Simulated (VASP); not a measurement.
# Cd3Te2Se (P6_3mc) in VASP: a series of runs

Cd3Te2Se is run at these levels: PBE; tasks: relaxation of cell and atoms, single point.

Program: VASP 6.6.1. These are calculated values, not measurements. Logs are shortened: lines on timing, memory, paths and dates and some standing lists are left out, and cuts for length are marked.

## (1) The cell of the first run

It takes space group P6_3mc (No. 186, hexagonal). The conventional cell has a = 4.299 Å, b = 4.299 Å, c = 21.163 Å, α = 90.00°, β = 90.00°, γ = 120.00°. Within 3.5 Å of Cd (site symmetry 3m) lie 3 Te at 2.64 Å and 1 Se at 2.64 Å. Cd (site symmetry 3m) has 4 Te at 2.64 Å within 3.5 Å. Cd (site symmetry 3m) has 3 Se at 2.64 Å and 1 Te at 2.64 Å within 3.5 Å. Within 3.5 Å of Te (site symmetry 3m) lie 4 Cd at 2.64 Å. Within 3.5 Å of Te (site symmetry 3m) lie 4 Cd at 2.64 Å. Within 3.5 Å of Se (site symmetry 3m) lie 4 Cd at 2.64 Å.

## (2) Relaxation of cell and atoms, PBE

Contents of INCAR:

```
SYSTEM = Cd3Te2Se
PREC     = Accurate       ! precision mode
ENCUT    = 600            ! plane-wave cutoff, eV
EDIFF    = 1E-6           ! SCF threshold, eV
ISMEAR   = 0              ! smearing method
SIGMA    = 0.1            ! smearing width, eV
LREAL    = .FALSE.        ! projectors in reciprocal space
LASPH    = .TRUE.         ! aspherical terms in the spheres
NELM     = 80             ! most SCF steps
ALGO     = Normal         ! electronic algorithm
ISIF     = 3              ! what is computed and relaxed
LWAVE    = .FALSE.        ! write WAVECAR
LCHARG   = .FALSE.        ! write CHGCAR
GGA      = PE             ! functional
IBRION   = 2              ! ionic algorithm
NSW      = 90             ! ionic steps
EDIFFG   = -0.04          ! ionic threshold
```

Contents of KPOINTS:

```
regular mesh
0
G
  6 6 1
  0 0 0
```

Contents of POSCAR:

```
Cd3Te2Se
1.0
    4.2993005600      0.0000000000      0.0000000000
   -2.1496502800      3.7233035000      0.0000000000
    0.0000000000      0.0000000000     21.1633441400
Cd Te Se
6 4 2
Direct
    0.3333333300      0.6666666700      0.0001215200
    0.3333333300      0.6666666700      0.3334548500
    0.3333333300      0.6666666700      0.6667881900
    0.6666666700      0.3333333300      0.1667881900
    0.6666666700      0.3333333300      0.5001215200
    0.6666666700      0.3333333300      0.8334548500
    0.3333333300      0.6666666700      0.4582118100
    0.3333333300      0.6666666700      0.7915451400
    0.6666666700      0.3333333300      0.2915451400
    0.6666666700      0.3333333300      0.9582118100
    0.3333333300      0.6666666700      0.1248784800
    0.6666666700      0.3333333300      0.6248784800
```

Potentials or basis: VASP PAW PBE potentials, release 64 (Cd, Te, Se).

On the command line:

```sh
$ cat potpaw_PBE.64/Cd/POTCAR potpaw_PBE.64/Te/POTCAR potpaw_PBE.64/Se/POTCAR > POTCAR
$ mpirun -np 1 vasp_std > vasp.out
```

OUTCAR:

```text
SYSTEM = Cd3Te2Se
   PREC = Accurate
   ENCUT = 600
   EDIFF = 1E-6
   ISMEAR = 0
   LREAL = .FALSE.
   LASPH = .TRUE.
   NELM = 80
   ISIF = 3
   GGA = PE
   IBRION = 2
   NSW = 90
   EDIFFG = -0.04

 ion  position               nearest neighbor table
   1  0.333  0.667  0.000-  10 2.64  10 2.64  10 2.64  11 2.64
   2  0.333  0.667  0.333-   9 2.64   9 2.64   9 2.64   7 2.64
   3  0.333  0.667  0.667-  12 2.64  12 2.64  12 2.64   8 2.64
   4  0.667  0.333  0.167-  11 2.64  11 2.64  11 2.64   9 2.64
   5  0.667  0.333  0.500-   7 2.64   7 2.64   7 2.64  12 2.64
   6  0.667  0.333  0.833-   8 2.64   8 2.64   8 2.64  10 2.64
   7  0.333  0.667  0.458-   5 2.64   5 2.64   5 2.64   2 2.64
   8  0.333  0.667  0.792-   6 2.64   6 2.64   6 2.64   3 2.64
   9  0.667  0.333  0.292-   2 2.64   2 2.64   2 2.64   4 2.64
  10  0.667  0.333  0.958-   1 2.64   1 2.64   1 2.64   6 2.64
  11  0.333  0.667  0.125-   4 2.64   4 2.64   4 2.64   1 2.64
  12  0.667  0.333  0.625-   3 2.64   3 2.64   3 2.64   5 2.64

  LATTYP: Found a hexagonal cell.
 ALAT       =     4.2993005600
 C/A-ratio  =     4.9225086371

  Lattice vectors:

 A1 = (   4.2993005600,   0.0000000000,   0.0000000000)
 A2 = (  -2.1496502800,   3.7233035000,   0.0000000000)
 A3 = (   0.0000000000,   0.0000000000,  21.1633441400)

Analysis of symmetry for initial positions (statically):
=====================================================================
 Subroutine PRICEL returns:
 Original cell was already a primitive cell.

 Routine SETGRP: Setting up the symmetry group for a
 hexagonal supercell.

 Subroutine GETGRP returns: Found 12 space group operations
 (whereof  6 operations were pure point group operations)
 out of a pool of 24 trial point group operations.

The static configuration has the point symmetry C_3v.
 The point group associated with its full space group is C_6v.

Analysis of symmetry for dynamics (positions and initial velocities):
=====================================================================
 Subroutine PRICEL returns:
 Original cell was already a primitive cell.

 Routine SETGRP: Setting up the symmetry group for a
 hexagonal supercell.

 Subroutine GETGRP returns: Found 12 space group operations
 (whereof  6 operations were pure point group operations)
 out of a pool of 24 trial point group operations.

The dynamic configuration has the point symmetry C_3v.
 The point group associated with its full space group is C_6v.

 Subroutine INISYM returns: Found 12 space group operations
 (whereof  6 operations are pure point group operations),
 and found     1 'primitive' translations

----------------------------------------------------------------------------------------

                                     Primitive cell

  volume of cell :     338.7744

  direct lattice vectors                    reciprocal lattice vectors
     4.299300560  0.000000000  0.000000000     0.232595974  0.134289348  0.000000000
    -2.149650280  3.723303500  0.000000000     0.000000000  0.268578696  0.000000000
     0.000000000  0.000000000 21.163344140     0.000000000  0.000000000  0.047251512

  length of vectors
     4.299300560  4.299300557 21.163344140     0.268578696  0.268578696  0.047251512

  position of ions in fractional coordinates (direct lattice)
     0.333333330  0.666666670  0.000121520
     0.333333330  0.666666670  0.333454850
     0.333333330  0.666666670  0.666788190
     0.666666670  0.333333330  0.166788190
     0.666666670  0.333333330  0.500121520
     0.666666670  0.333333330  0.833454850
     0.333333330  0.666666670  0.458211810
     0.333333330  0.666666670  0.791545140
     0.666666670  0.333333330  0.291545140
     0.666666670  0.333333330  0.958211810
     0.333333330  0.666666670  0.124878480
     0.666666670  0.333333330  0.624878480

  ion indices of the primitive-cell ions
   primitive index   ion index
                 1           1
                 2           2
                 3           3
                 4           4
                 5           5
                 6           6
                 7           7
                 8           8
                 9           9
                10          10
                11          11
                12          12

----------------------------------------------------------------------------------------

 KPOINTS: regular mesh

Automatic generation of k-mesh.
 Grid dimensions read from file:
 generate k-points for:    6    6    1

 Generating k-lattice:

  Cartesian coordinates                     Fractional coordinates (reciprocal lattice)
     0.038765996  0.022381558  0.000000000     0.166666667  0.000000000  0.000000000
     0.000000000  0.044763116  0.000000000     0.000000000  0.166666667  0.000000000
     0.000000000  0.000000000  0.047251512     0.000000000  0.000000000  1.000000000

  Length of vectors
     0.044763116  0.044763116  0.047251512

  Shift w.r.t. Gamma in fractional coordinates (k-lattice)
     0.000000000  0.000000000  0.000000000

 Subroutine IBZKPT returns following result:
 ===========================================

 Found      7 irreducible k-points:

 Following reciprocal coordinates:
            Coordinates               Weight
  0.000000  0.000000  0.000000      1.000000
  0.166667 -0.000000  0.000000      6.000000
  0.333333 -0.000000  0.000000      6.000000
  0.500000 -0.000000  0.000000      3.000000
  0.166667  0.166667  0.000000      6.000000
  0.333333  0.166667  0.000000     12.000000
  0.333333  0.333333  0.000000      2.000000
   k-points           NKPTS =      7   k-points in BZ     NKDIM =      7   number of bands    NBANDS=     64
   number of dos      NEDOS =    301   number of ions     NIONS =     12
   total plane-waves  NPLWV = 233280
   dimension x,y,z NGX =    36 NGY =   36 NGZ =  180
   dimension x,y,z NGXF=    72 NGYF=   72 NGZF=  360
   ions per type =               6   4   2
   NGX,Y,Z   is equivalent  to a cutoff of  13.92, 13.92, 14.14 a.u.
   NGXF,Y,Z  is equivalent  to a cutoff of  27.84, 27.84, 28.28 a.u.
 SYSTEM =  Cd3Te2Se
   PREC   = accura    normal or accurate (medium, high low for compatibility)
   ISTART =      0    job   : 0-new  1-cont  2-samecut
   ICHARG =      2    charge: 1-file 2-atom 10-const
   ISPIN  =      1    spin polarized calculation?
   LNONCOLLINEAR =      F non collinear calculations
   LSORBIT =      F    spin-orbit coupling
   LASPH  =      T    aspherical Exc in radial PAW
   ENCUT  =  600.0 eV  44.10 Ry    6.64 a.u.   8.59  8.59 42.27*2*pi/ulx,y,z
   NELM   =     80;   NELMIN=  2; NELMDL= -5     # of ELM steps
   EDIFF  = 0.1E-05   stopping-criterion for ELM
   LREAL  =      F    real-space projection
   EDIFFG = -.4E-01   stopping-criterion for IOM
   NSW    =     90    number of steps for IOM
   IBRION =      2    ionic relax: 0-MD 1-quasi-New 2-CG
   NFREE  =      1    steps in history (QN), initial steepest desc. (CG)
   ISIF   =      3    stress and relaxation
   ISYM   =      2    0-nonsym 1-usesym 2-fastsym
   POTIM  = 0.5000    time-step for ionic-motion
   TEBEG  =    0.0;   TEEND  =   0.0 temperature during run
   PSTRESS=    0.0 pullay stress
   NELECT =     108.0000    total number of electrons
   NUPDOWN=      -1.0000    fix difference up-down
   EMIN   =  10.00;   EMAX   =-10.00  energy-range for DOS
   EFERMI =   0.00;   METHOD = LEGACY
   ISMEAR =     0;   SIGMA  =   0.10  broadening in eV -4-tet -1-fermi 0-gaus
   EFERMI_NEDOS =   21; number of points for ismear=-14 and -15
   IALGO  =     38    algorithm
   IMIX   =      4    mixing-type and parameters
     AMIX     =   0.40;   BMIX     =  1.00
     AMIX_MAG =   1.60;   BMIX_MAG =  1.00
  volume/ion in A,a.u.               =      28.23       190.51
  Fermi-wavevector in a.u.,A,eV,Ry     =   1.118354  2.113382 17.017015  1.250715
  Thomas-Fermi vector in A             =   2.254984
   LORBIT       =      0    0 simple, 1 ext, 2 COOP (PROOUT), +10 PAW based schemes
   GGA     = PE    functional components
   LHFCALC =     F    Hartree Fock is set to
   AEXX    =    0.0000 exact exchange contribution
   IVDW    =     0    specifies the selected vdW correction
   LEPSILON=     F    determine dielectric tensor
   LRPA    =     F    only Hartree local field effects (RPA)
 conjugate gradient relaxation of ions
 non-spin polarized calculation
 Gauss-broadening in eV      SIGMA  =   0.10
  energy-cutoff  :      600.00
  volume of cell :      338.77
 maximum number of plane-waves:     11347
 NGX is ok and might be reduce to    36

--------------------------------------- Ionic step        1  -------------------------------------------

 number of electron     107.9999991 magnetization

 Free energy of the ion-electron system (eV)
  ---------------------------------------------------
  ext. energy  EPLUGINS =         0.00000000
  ---------------------------------------------------
  free energy    TOTEN  =       -27.59228745 eV

  energy without entropy =      -27.59228745  energy(sigma->0) =      -27.59228745

------------------------ aborting loop because EDIFF is reached ----------------------------------------

  FORCE on cell =-STRESS in cart. coord.  units (eV):
  Direction    XX          YY          ZZ          XY          YZ          ZX
  --------------------------------------------------------------------------------------
  -------------------------------------------------------------------------------------
  Total       24.8444346     24.8444346     24.5151555      0.0000000      0.0000000      0.0000000
  in kB      117.4976446    117.4976444    115.9403734      0.0000000      0.0000000      0.0000000
  external PRESSURE =     116.9785541 kB  Pullay stress =       0.0000000 kB
[... 119 lines left out ...]
  FREE ENERGIE OF THE ION-ELECTRON SYSTEM (eV)
  ---------------------------------------------------
  free  energy   TOTEN  =       -29.8956808792 eV

  energy  without entropy=      -29.8956445990  energy(sigma->0) =      -29.89566274

[... ionic steps 4 to 7 ...]

--------------------------------------- Ionic step        8  -------------------------------------------

 number of electron     108.0000021 magnetization

------------------------ aborting loop because EDIFF is reached ----------------------------------------

  FORCE on cell =-STRESS in cart. coord.  units (eV):
  Direction    XX          YY          ZZ          XY          YZ          ZX
  --------------------------------------------------------------------------------------
  -------------------------------------------------------------------------------------
  Total       -0.1001181     -0.1001181     -0.4682887      0.0000000      0.0000000      0.0000000
  in kB       -0.3902131     -0.3902131     -1.8251684      0.0000000      0.0000000      0.0000000
  external PRESSURE =      -0.8685315 kB  Pullay stress =       0.0000000 kB
[... 77 lines left out ...]
  energy  without entropy=      -30.0015658657  energy(sigma->0) =      -30.00210639

--------------------------------------- Ionic step       10  -------------------------------------------

 number of electron     108.0000020 magnetization

 Free energy of the ion-electron system (eV)
  ---------------------------------------------------
  ext. energy  EPLUGINS =         0.00000000
  ---------------------------------------------------
  free energy    TOTEN  =       -30.00449200 eV

  energy without entropy =      -30.00366147  energy(sigma->0) =      -30.00407674

 E-fermi :   1.7052     XC(G=0):  -8.3975

 val. band max:        1.5633569081   @ k =   0.0000   0.0000   0.0000
 cond. band min:       1.8237077424   @ k =   0.0000   0.0000   0.0000
 fundamental gap:      0.2603508342
 Fermi energy:         1.7051988486

 k-point     1 :       0.0000    0.0000    0.0000
  band No.  band energies     occupation
      1     -10.8370      2.00000
      2     -10.8363      2.00000
      3      -9.2688      2.00000
      4      -9.2637      2.00000
      5      -9.0943      2.00000
      6      -9.0919      2.00000
[... 497 lines left out ...]
  FREE ENERGIE OF THE ION-ELECTRON SYSTEM (eV)
  ---------------------------------------------------
  free  energy   TOTEN  =       -30.0044920016 eV

  energy  without entropy=      -30.0036614734  energy(sigma->0) =      -30.00407674

 reached required accuracy - stopping structural energy minimisation
```

It took 54 min on 1 thread of Intel Xeon Platinum 8259CL at 2.50GHz (Skylake/Cascade Lake), shared host; peak memory 0.66 GiB.

Results:

* Free energy: -30.0045 eV
* Relaxed volume: 34.10 Å³/atom
* Relaxed cell: a = 4.584 Å, b = 4.584 Å, c = 22.489 Å, α = 90.00°, β = 90.00°, γ = 120.00°
* Space group after relaxing (to 0.1 Å): P6_3mc (No. 186)
* Energy gained by relaxing: 201.0 meV/atom
* Ionic steps: 10
* Pressure after relaxing: 0.1 GPa
* Largest force after relaxing: 0.010 eV/Å
* Band gap on the k mesh: 0.26 eV

Forces in eV/Å, atoms in the order of the input:
```
Cd   0.000  0.000  0.008
Cd   0.000  0.000 -0.010
Cd   0.000  0.000 -0.001
Cd   0.000  0.000 -0.001
Cd   0.000  0.000  0.008
Cd   0.000  0.000 -0.010
Te   0.000  0.000 -0.006
Te   0.000  0.000  0.010
Te   0.000  0.000  0.010
Te   0.000  0.000 -0.006
Se   0.000  0.000 -0.002
Se   0.000  0.000 -0.002
```

Step by step:
| step | energy change (eV) | largest force (eV/Å) | pressure (GPa) | volume (Å³) |
| --- | --- | --- | --- | --- |
| 1 | 0.0000 | 1.0271 | 11.70 | 338.77 |
| 2 | -1.9680 | 0.2596 | -2.73 | 450.22 |
| 3 | -2.3034 | 0.4161 | -0.03 | 412.09 |
| 4 | -2.3035 | 0.4082 | -0.17 | 413.65 |
| 5 | -2.3356 | 0.3226 | -0.14 | 412.93 |
| 6 | -2.3923 | 0.1900 | 0.00 | 410.77 |
| 7 | -2.3972 | 0.2080 | 0.08 | 409.87 |
| 8 | -2.4100 | 0.1030 | -0.09 | 411.08 |
| 9 | -2.4104 | 0.0855 | -0.10 | 411.30 |
| 10 | -2.4122 | 0.0105 | 0.08 | 409.21 |

Final structure:
```
CELL_PARAMETERS angstrom
4.58379 0.00000 0.00000
-2.29190 3.96968 0.00000
0.00000 0.00000 22.48879
ATOMIC_POSITIONS crystal
Cd 0.33333 0.66667 0.00640
Cd 0.33333 0.66667 0.33363
Cd 0.33333 0.66667 0.66020
Cd 0.66667 0.33333 0.16020
Cd 0.66667 0.33333 0.50640
Cd 0.66667 0.33333 0.83363
Te 0.33333 0.66667 0.46084
Te 0.33333 0.66667 0.78789
Te 0.66667 0.33333 0.28789
Te 0.66667 0.33333 0.96084
Se 0.33333 0.66667 0.12604
Se 0.66667 0.33333 0.62604
```

Caveat: the volume moved by over 15 % at a fixed basis, so the end points are rough; semilocal functionals underestimate gaps, and a narrow one can read as zero; spin-orbit coupling is left out, which moves the levels of the heavy elements.

## (3) Single point, PBE

This run uses another cell than the first one, of 34.04 Å³/atom.

Contents of INCAR:

```
SYSTEM = Cd3Te2Se
  PREC = Accurate
  ENCUT = 520
  EDIFF = 1E-6
  ISMEAR = 0
  SIGMA = 0.01
  LREAL = .FALSE.
  LASPH = .TRUE.
  NELM = 80
  ALGO = Normal
  ISIF = 2
  LWAVE = .FALSE.
  LCHARG = .TRUE.
  GGA = PE
  LVHAR = .TRUE.
  NBANDS = 66
  KPAR = 4
```

Contents of KPOINTS:

```
regular mesh
0
G
  12 12 2
  0 0 0
```

Contents of POSCAR:

```
Cd3Te2Se
1.0
    4.5800623163      0.0000000000      0.0000000000
   -2.2900311582      3.9664503169      0.0000000000
    0.0000000000      0.0000000000     22.4844424722
Cd Te Se
6 4 2
Direct
    0.3333333333      0.6666666667      0.0065412946
    0.3333333333      0.6666666667      0.3335662651
    0.3333333333      0.6666666667      0.6601649249
    0.6666666667      0.3333333333      0.1601649249
    0.6666666667      0.3333333333      0.5065412946
    0.6666666667      0.3333333333      0.8335662651
    0.3333333333      0.6666666667      0.4608046980
    0.3333333333      0.6666666667      0.7879000870
    0.6666666667      0.3333333333      0.2879000870
    0.6666666667      0.3333333333      0.9608046980
    0.3333333333      0.6666666667      0.1260227205
    0.6666666667      0.3333333333      0.6260227205
```

Potentials or basis: VASP PAW PBE potentials, release 64 (Cd, Te, Se).

On the command line:

```sh
$ cat potpaw_PBE.64/Cd/POTCAR potpaw_PBE.64/Te/POTCAR potpaw_PBE.64/Se/POTCAR > POTCAR
$ mpirun -np 4 vasp_std > vasp.out
```

It took 6.6 min on 4 MPI ranks of Oxide Virtual Turin-like, shared host; peak memory 1.1 GiB.

It converged, with:

```yaml
Free_energy: -30.0436 eV
Pressure: 0.1 GPa
Largest_force: 0.012 eV/Å
Band_gap_on_the_k_mesh: 0.26 eV
```

Forces on the atoms (eV/Å):
```
Cd   0.000  0.000 -0.012
Cd   0.000  0.000  0.000
Cd   0.000  0.000  0.004
Cd   0.000  0.000  0.004
Cd   0.000  0.000 -0.012
Cd   0.000  0.000  0.000
Te   0.000  0.000 -0.002
Te   0.000  0.000  0.001
Te   0.000  0.000  0.001
Te   0.000  0.000 -0.002
Se   0.000  0.000  0.008
Se   0.000  0.000  0.008
```

Levels at points of the mesh, in eV from the valence-band top:
```
           k point  band 52  band 53  band 54  band 55  band 56  band 57
(0.00, 0.00, 0.00)    -0.08     0.00     0.00     0.26     1.17     1.74
(0.50, 0.00, 0.00)    -1.08    -0.91    -0.75     1.98     2.21     2.44
(0.00, 0.00, 0.50)    -0.03    -0.03    -0.03     0.85     0.85     1.76
(0.50, 0.00, 0.50)    -1.24    -0.82    -0.82     2.19     2.19     2.39
```

Caveat: semilocal functionals underestimate gaps, and a narrow one can read as zero; spin-orbit coupling is left out, which moves the levels of the heavy elements.
